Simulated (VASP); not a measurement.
# Mg (P6_3/mmc) in VASP: a series of runs

Runs on Mg. Level: PBEsol. Tasks: vibrations by perturbation theory, elastic constants.

All numbers are computed with VASP 6.6.1; they aren't measurements. Logs are shortened: lines on timing, memory, paths and dates and some standing lists are left out, and cuts for length are marked.

## 1. The cell of the first run

It takes space group P6_3/mmc (No. 194, hexagonal). The conventional cell has a = 3.177 Å, b = 3.177 Å, c = 10.319 Å, α = 90.00°, β = 90.00°, γ = 120.00°. Within 4.2 Å of Mg (site symmetry -6m2) lie 12 Mg at 3.17 to 3.18 Å. Mg (site symmetry -3m) has 12 Mg at 3.17 to 3.18 Å within 4.2 Å.

## 2. Vibrations by perturbation theory, PBEsol

The input, INCAR:

```
ALGO = Normal
EDIFF = 1E-8
ENCUT = 520
GGA = PS
IBRION = 8
ISIF = 2
ISMEAR = -1
LASPH = T
LCHARG = T
LREAL = F
LWAVE = F
NBANDS = 12
NELM = 80
NSW = 1
PREC = Accurate
SIGMA = 0.05
```

The input, KPOINTS:

```
k-points
0
Gamma
  7 7 3
```

The input, POSCAR:

```
Mg
1.0
    3.1768261656      0.0000000000      0.0000000000
   -1.5884130828      2.7512121628      0.0000000000
    0.0000000000      0.0000000000     10.3188620100
Mg
4
Direct
    0.6666666667      0.3333333333      0.7500000000
    0.0000000000      0.0000000000      0.5000000000
    0.3333333333      0.6666666667      0.2500000000
    0.0000000000      0.0000000000      0.0000000000
```

Potentials or basis: VASP PAW PBE potentials, release 64 (Mg).

The run is started by

```sh
$ cat potpaw_PBE.64/Mg/POTCAR > POTCAR
$ mpirun -np 1 vasp_std > vasp.out
```

OUTCAR:

```text
EDIFF = 1E-8
   ENCUT = 520
   GGA = PS
   IBRION = 8
   ISIF = 2
   ISMEAR = -1
   LASPH = T
   LREAL = F
   NELM = 80
   NSW = 1
   PREC = Accurate

 ion  position               nearest neighbor table
   1  0.667  0.333  0.750-   2 3.17   4 3.17   2 3.17   4 3.17   2 3.17   4 3.17
   2  0.000  0.000  0.500-   1 3.17   3 3.17   3 3.17   1 3.17   1 3.17   3 3.17
   3  0.333  0.667  0.250-   2 3.17   4 3.17   2 3.17   4 3.17   2 3.17   4 3.17
   4  0.000  0.000  0.000-   1 3.17   3 3.17   3 3.17   1 3.17   1 3.17   3 3.17

  LATTYP: Found a hexagonal cell.
 ALAT       =     3.1768261656
 C/A-ratio  =     3.2481670296

  Lattice vectors:

 A1 = (   3.1768261656,   0.0000000000,   0.0000000000)
 A2 = (  -1.5884130828,   2.7512121628,   0.0000000000)
 A3 = (   0.0000000000,   0.0000000000,  10.3188620100)

Analysis of symmetry for initial positions (statically):
=====================================================================
 Subroutine PRICEL returns:
 Original cell was already a primitive cell.

 Routine SETGRP: Setting up the symmetry group for a
 hexagonal supercell.

 Subroutine GETGRP returns: Found 24 space group operations
 (whereof 12 operations were pure point group operations)
 out of a pool of 24 trial point group operations.

The static configuration has the point symmetry D_3d.
 The point group associated with its full space group is D_6h.

Analysis of symmetry for dynamics (positions and initial velocities):
=====================================================================
 Subroutine PRICEL returns:
 Original cell was already a primitive cell.

 Routine SETGRP: Setting up the symmetry group for a
 hexagonal supercell.

 Subroutine GETGRP returns: Found 24 space group operations
 (whereof 12 operations were pure point group operations)
 out of a pool of 24 trial point group operations.

The dynamic configuration has the point symmetry D_3d.
 The point group associated with its full space group is D_6h.

 Subroutine INISYM returns: Found 24 space group operations
 (whereof 12 operations are pure point group operations),
 and found     1 'primitive' translations

----------------------------------------------------------------------------------------

                                     Primitive cell

  volume of cell :      90.1881

  direct lattice vectors                    reciprocal lattice vectors
     3.176826166  0.000000000  0.000000000     0.314779578  0.181738074  0.000000000
    -1.588413083  2.751212163  0.000000000     0.000000000  0.363476148  0.000000000
     0.000000000  0.000000000 10.318862010     0.000000000  0.000000000  0.096909911

  length of vectors
     3.176826166  3.176826166 10.318862010     0.363476148  0.363476148  0.096909911

  position of ions in fractional coordinates (direct lattice)
     0.666666667  0.333333333  0.750000000
     0.000000000  0.000000000  0.500000000
     0.333333333  0.666666667  0.250000000
     0.000000000  0.000000000  0.000000000

  ion indices of the primitive-cell ions
   primitive index   ion index
                 1           1
                 2           2
                 3           3
                 4           4

----------------------------------------------------------------------------------------

 KPOINTS: k-points

Automatic generation of k-mesh.
 Grid dimensions read from file:
 generate k-points for:    7    7    3

 Generating k-lattice:

  Cartesian coordinates                     Fractional coordinates (reciprocal lattice)
     0.044968511  0.025962582  0.000000000     0.142857143  0.000000000  0.000000000
     0.000000000  0.051925164  0.000000000     0.000000000  0.142857143  0.000000000
     0.000000000  0.000000000  0.032303304     0.000000000  0.000000000  0.333333333

  Length of vectors
     0.051925164  0.051925164  0.032303304

  Shift w.r.t. Gamma in fractional coordinates (k-lattice)
     0.000000000  0.000000000  0.000000000

[... 66 lines left out ...]
   GGA     = PS    functional components
   LHFCALC =     F    Hartree Fock is set to
   AEXX    =    0.0000 exact exchange contribution
   IVDW    =     0    specifies the selected vdW correction
   LEPSILON=     F    determine dielectric tensor
   LRPA    =     F    only Hartree local field effects (RPA)
 non-spin polarized calculation
  energy-cutoff  :      520.00
  volume of cell :       90.19
 maximum number of plane-waves:      2443
 NGX is ok and might be reduce to    24
   NGX = 11   NGY = 11   NGZ = 39

--------------------------------------- Ionic step        1  -------------------------------------------

 number of electron       8.0000000 magnetization

 Free energy of the ion-electron system (eV)
  ---------------------------------------------------
  ext. energy  EPLUGINS =         0.00000000
  ---------------------------------------------------
  free energy    TOTEN  =        -6.91203078 eV

  energy without entropy =       -6.90047543  energy(sigma->0) =       -6.90625310

 E-fermi :   2.7116     XC(G=0):  -8.5907

 val. band max:        2.6739355297   @ k =   0.4286   0.0000   0.3333
 cond. band min:       2.9371327508   @ k =   0.2857  -0.0000   0.0000
 fundamental gap:      0.2631972211
 Fermi energy:         2.7116075617

 k-point     1 :       0.0000    0.0000    0.0000
  band No.  band energies     occupation
      1      -4.3216      2.00000
      2      -2.9150      2.00000
      3      -2.9141      2.00000
      4       0.9688      2.00000
      5       1.4433      2.00000
      6       7.7547      0.00000
      7       7.7641      0.00000
      8      13.7447      0.00000
      9      13.7447      0.00000
     10      13.8235      0.00000
     11      13.8235      0.00000
     12      14.5283      0.00000
[... 213 lines left out ...]
      1       0.5817      2.00000
      2       1.0213      2.00000
      3       2.6469      1.56994
      4       3.0951      0.00093
      5       3.2194      0.00008
      6       3.6237      0.00000
      7       3.9245      0.00000
      8       4.2596      0.00000
      9       5.6390      0.00000
     10       5.6559      0.00000
     11       6.9709      0.00000
     12       6.9908      0.00000

------------------------ aborting loop because EDIFF is reached ----------------------------------------

  FORCE on cell =-STRESS in cart. coord.  units (eV):
  Direction    XX          YY          ZZ          XY          YZ          ZX
  --------------------------------------------------------------------------------------
  -------------------------------------------------------------------------------------
  Total       -0.2967944     -0.2967944      0.6853489     -0.0000000      0.0000000      0.0000000
  in kB       -5.2725036     -5.2725036     12.1751124     -0.0000000      0.0000000      0.0000000
  external PRESSURE =       0.5433684 kB  Pullay stress =       0.0000000 kB

 VOLUME and BASIS-vectors are now :
 -----------------------------------------------------------------------------
  energy-cutoff  :      520.00
  volume of cell :       90.19
      direct lattice vectors                 reciprocal lattice vectors
     3.176826166  0.000000000  0.000000000     0.314779578  0.181738074  0.000000000
    -1.588413083  2.751212163  0.000000000     0.000000000  0.363476148  0.000000000
     0.000000000  0.000000000 10.318862010     0.000000000  0.000000000  0.096909911

 POSITION                                       TOTAL-FORCE (eV/Angst)
 -----------------------------------------------------------------------------------
      1.58841      0.91707      7.73915        -0.000000      0.000000      0.000000
      0.00000      0.00000      5.15943        -0.000000      0.000000      0.000000
     -0.00000      1.83414      2.57972         0.000000     -0.000000     -0.000000
      0.00000      0.00000      0.00000        -0.000000      0.000000      0.000000
 -----------------------------------------------------------------------------------
    total drift:                                0.000000     -0.000000      0.000000

  FREE ENERGIE OF THE ION-ELECTRON SYSTEM (eV)
  ---------------------------------------------------
  free  energy   TOTEN  =        -6.9120307756 eV

  energy  without entropy=       -6.9004754251  energy(sigma->0) =       -6.90625310

[... ionic steps 2 to 3 ...]

--------------------------------------- Ionic step        4  -------------------------------------------

------------------------ aborting loop because EDIFF is reached ----------------------------------------
[... 11 lines left out ...]
[... ionic steps 8 to 8 ...]

--------------------------------------- Ionic step        9  -------------------------------------------

 Free energy of the ion-electron system (eV)
  ---------------------------------------------------
  ---------------------------------------------------
  free energy    TOTEN  =        -0.00549129 eV

  energy without entropy =       -0.00549129

------------------------ aborting loop because EDIFF is reached ----------------------------------------

 INTERNAL STRAIN TENSOR  FOR ION    2  DIRECTION 3   (eV/Angst):
 -----------------------------------------------------------------------------
     0.00256 -0.00000  0.00000
    -0.00000  0.00256 -0.00000
     0.00000 -0.00000 -0.00269

 INTERNAL STRAIN TENSOR FOR ION    4 for displacements in x,y,z  (eV/Angst):
          X           Y           Z          XY          YZ          ZX
  --------------------------------------------------------------------------------
  x     0.00000     0.00000     0.00000     0.00000     0.00000     0.00000
  y     0.00000     0.00000     0.00000     0.00000     0.00000     0.00000
  z     0.00000     0.00000     0.00000     0.00000     0.00000     0.00000

 SECOND DERIVATIVES (NOT SYMMETRIZED)
 ------------------------------------
               1X          1Y          1Z          2X          2Y          2Z          3X          3Y          3Z          4X          4Y          4Z
  1X    -0.690265    0.000000    0.000000    0.354312   -0.000000    0.000000   -0.018358    0.000000    0.000000    0.354312   -0.000000    0.000000
  1Y     0.000000   -0.690265    0.000000    0.000000    0.354312   -0.000000    0.000000   -0.018358    0.000000    0.000000    0.354312    0.000000
  1Z    -0.000000    0.000000   -3.407557    0.000000    0.000000    1.621895    0.000000   -0.000000    0.163768    0.000000    0.000000    1.621895
  2X     0.354378    0.000000    0.000000   -0.733304    0.000000    0.000000    0.354378    0.000000    0.000000    0.024547    0.000000    0.000000
  2Y     0.000000    0.354378    0.000000    0.000000   -0.733304    0.000000    0.000000    0.354378    0.000000    0.000000    0.024547    0.000000
  2Z     0.000000    0.000000    1.621970    0.000000   -0.000000   -3.375999    0.000000    0.000000    1.621970    0.000000   -0.000000    0.132060
  3X    -0.018358    0.000000    0.000000    0.354312   -0.000000    0.000000   -0.690265    0.000000    0.000000    0.354312   -0.000000    0.000000
  3Y     0.000000   -0.018358    0.000000    0.000000    0.354312   -0.000000    0.000000   -0.690265    0.000000    0.000000    0.354312    0.000000
  3Z     0.000000   -0.000000    0.163768    0.000000    0.000000    1.621895   -0.000000    0.000000   -3.407557    0.000000    0.000000    1.621895
  4X     0.354378    0.000000    0.000000    0.024547    0.000000    0.000000    0.354378    0.000000    0.000000   -0.733304    0.000000    0.000000
  4Y     0.000000    0.354378    0.000000    0.000000    0.024547    0.000000    0.000000    0.354378    0.000000    0.000000   -0.733304    0.000000
  4Z     0.000000   -0.000000    1.621970   -0.000000    0.000000    0.132060    0.000000   -0.000000    1.621970    0.000000    0.000000   -3.375999

 Eigenvectors and eigenvalues of the dynamical matrix
 ----------------------------------------------------

   1 f  =    8.076985 THz    50.749191 2PiTHz  269.419206 cm-1    33.403709 meV
             X         Y         Z           dx          dy          dz
      1.588413  0.917071  7.739147     0.000000    0.000000   -0.499994
      0.000000  0.000000  5.159431    -0.000000   -0.000000    0.500006
     -0.000000  1.834141  2.579716     0.000000    0.000000   -0.499994
      0.000000  0.000000  0.000000    -0.000000   -0.000000    0.500006
[... 71 lines left out ...]
  12 f/i=    0.000177 THz     0.001115 2PiTHz    0.005918 cm-1     0.000734 meV
             X         Y         Z           dx          dy          dz
      1.588413  0.917071  7.739147     0.499430    0.024363    0.000000
      0.000000  0.000000  5.159431     0.499383    0.024360    0.000000
     -0.000000  1.834141  2.579716     0.499430    0.024363    0.000000
      0.000000  0.000000  0.000000     0.499383    0.024360    0.000000

--------------------------------------------------------------------------------------------------------

 ELASTIC MODULI CONTR FROM IONIC RELAXATION (kBar)
 Direction    XX          YY          ZZ          XY          YZ          ZX
 --------------------------------------------------------------------------------
 XX         -25.4316     25.4316      0.0000      0.0000      0.0000      0.0000
 YY          25.4316    -25.4316     -0.0000     -0.0000     -0.0000      0.0000
 ZZ           0.0000     -0.0000     -0.0000     -0.0000     -0.0000      0.0000
 XY           0.0000     -0.0000     -0.0000    -25.4316     -0.0000      0.0000
 YZ           0.0000     -0.0000     -0.0000     -0.0000     -0.0000      0.0000
 ZX           0.0000      0.0000      0.0000      0.0000      0.0000      0.0000
 --------------------------------------------------------------------------------
```

Run time: 2.3 min. Hardware: 1 thread of Intel Xeon Platinum 8488C (Sapphire Rapids), shared host; peak memory 0.28 GiB.

What came out:

- Highest phonon frequency at Γ: 269 cm⁻¹

Phonon frequencies in cm⁻¹ (negative: imaginary):
```
              q point                            frequencies
(0.000, 0.000, 0.000)  0 0 0 87 87 92 92 126 126 198 200 269
```

Caveat: the PAW data sets were made with another functional, which shifts forces and pressure a little.

## 3. Elastic constants, PBEsol

The input, INCAR:

```
SYSTEM = Mg
PREC = Accurate
ENCUT = 600
EDIFF = 1E-8
ISMEAR = -1
SIGMA = 0.05
LREAL = .False.
LASPH = .True.
NELM = 60
ALGO = Normal
ISIF = 3
LWAVE = .False.
LCHARG = .False.
GGA = PS
IBRION = 6
NFREE = 2
POTIM = 0.015
NSW = 1
```

The input, KPOINTS:

```
regular mesh
0
Gamma
  7 7 3
  0 0 0
```

POSCAR is that of step 2.

Potentials or basis: VASP PAW PBE potentials, release 64 (Mg).

The run is started by

```sh
$ cat potpaw_PBE.64/Mg/POTCAR > POTCAR
$ mpirun -np 1 vasp_std > vasp.out
```

It took 4.4 min on 1 thread of Intel Xeon Platinum 8488C (Sapphire Rapids), shared host; peak memory 0.29 GiB.

It converged, with:

```yaml
Voigt_bulk_modulus: 38 GPa
Highest_phonon_frequency_at_Γ: 269 cm⁻¹
```

Phonon frequencies in cm⁻¹ (negative: imaginary):
| q point | frequencies |
| --- | --- |
| (0.000, 0.000, 0.000) | 0 0 0 87 87 92 92 126 126 198 200 269 |

Elastic tensor in Voigt notation (GPa, in the Cartesian axes of the cell as first typed):
```
77 24 12  0  0  0
24 77 12  0  0  0
12 12 87  0  0  0
 0  0  0 19  0  0
 0  0  0  0 19  0
 0  0  0  0  0 26
```

Clamped-ion elastic tensor (GPa):
```
80 22 12  0  0  0
22 80 12  0  0  0
12 12 87  0  0  0
 0  0  0 19  0  0
 0  0  0  0 19  0
 0  0  0  0  0 29
```

On the elastic constants: the pressures along x, y and z are −0.53, −0.53 and 1.2 GPa, from OUTCAR's first "in kB" line. That line isn't among those quoted here. With IBRION = 6, VASP's tables follow a convention in which the nine constants of the upper-left block (C11, C12, …, C33) lack the cell's pressure, while stability, moduli and sound speeds follow from the slopes of stress against strain, which include it. So each of those nine had the mean of the pressures along its two axes added, and the others, such as C44, are unchanged. For a stress that isn't hydrostatic this is approximate, and the constants may still be off by about 1.7 GPa. That makes C11 77 GPa in place of 78, and the Voigt bulk modulus 38 GPa in place of 37.

Caveat: the PAW data sets were made with another functional, which shifts forces and pressure a little.
